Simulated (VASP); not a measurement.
MgS, 4 atoms in the cell. It takes space group Fm-3m (No. 225, cubic). The conventional cell has a = 5.230 Å, b = 5.230 Å, c = 5.230 Å, α = 90.00°, β = 90.00°, γ = 90.00°. Within 3.4 Å of Mg (site symmetry m-3m) lie 6 S at 2.61 Å. Within 3.4 Å of S (site symmetry m-3m) lie 6 Mg at 2.61 Å. 

- Program: VASP 6.6.1
- Task: single point
- Functional: PBE
- Potentials or basis: VASP PAW PBE potentials, release 64 (Mg, S)
- Cutoff: 600 eV
- k mesh: 6 × 6 × 6
- Occupations: gaussian, width 0.02 eV
- Spin: no spin polarisation
- Dipole correction: no
- Further INCAR settings: ALGO = Normal; EDIFF = 1e-06; NBANDS = 16

Potentials or basis: VASP PAW PBE potentials, release 64 (Mg, S).

The run is started by

```console
$ cat potpaw_PBE.64/Mg/POTCAR potpaw_PBE.64/S/POTCAR > POTCAR
$ mpirun -np 1 vasp_std > vasp.out
```

Hardware: 1 thread of Intel Xeon 8481C, on a shared host.

Problem. How long does it take, and how much memory?

Solution. Run time: 38 s on 1 thread of Intel Xeon 8481C, on a shared host, peak memory 0.21 GiB. Counts: scf iterations 12, k points 40.
